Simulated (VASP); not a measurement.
Set up this calculation in VASP 6.6.1, as the native input.

```yaml
Task: single point
Functional: PBE
Potentials_or_basis: VASP PAW PBE potentials, release 64 (B, As)
Cutoff: 500 eV
k_mesh: 12 × 12 × 12
Occupations: gaussian, width 0.01 eV
Spin: no spin polarisation
Dipole_correction: no
Further_INCAR_settings: ALGO = Normal; EDIFF = 1e-06; NBANDS = 11
```

The structure of BAs lies in POSCAR:

```
BAs
1.0
    0.0000000000      2.3918699057      2.3918699057
    2.3918699057      0.0000000000      2.3918699057
    2.3918699057      2.3918699057      0.0000000000
B As
1 1
Direct
    0.0000000000      0.0000000000      0.0000000000
    0.2500000000      0.2500000000      0.2500000000
```

These files were run (other wordings do the same):

INCAR

```
SYSTEM = BAs
ALGO = Normal
EDIFF = 1E-6
ENCUT = 500
GGA = PE
GGA_COMPAT = .FALSE.
ISIF = 2
ISMEAR = 0
LASPH = .TRUE.
LCHARG = .TRUE.
LELF = .TRUE.
LREAL = .FALSE.
LVHAR = .TRUE.
LWAVE = .FALSE.
NBANDS = 11
NELM = 120
PREC = Accurate
SIGMA = 0.01
```

KPOINTS

```
k-points
0
G
  12 12 12
  0 0 0
```

Potentials or basis: VASP PAW PBE potentials, release 64 (B, As).

Launch:

```bash
$ cat potpaw_PBE.64/B/POTCAR potpaw_PBE.64/As/POTCAR > POTCAR
$ mpirun -np 1 vasp_std > vasp.out
```

Results of the run:

* Pressure: 2.8 GPa
* Band gap on the k mesh: 1.19 eV (least direct gap 3.27 eV)

Run time: 19 s on 1 thread of Intel Xeon 8481C, with other jobs on the host, peak memory 0.17 GiB.
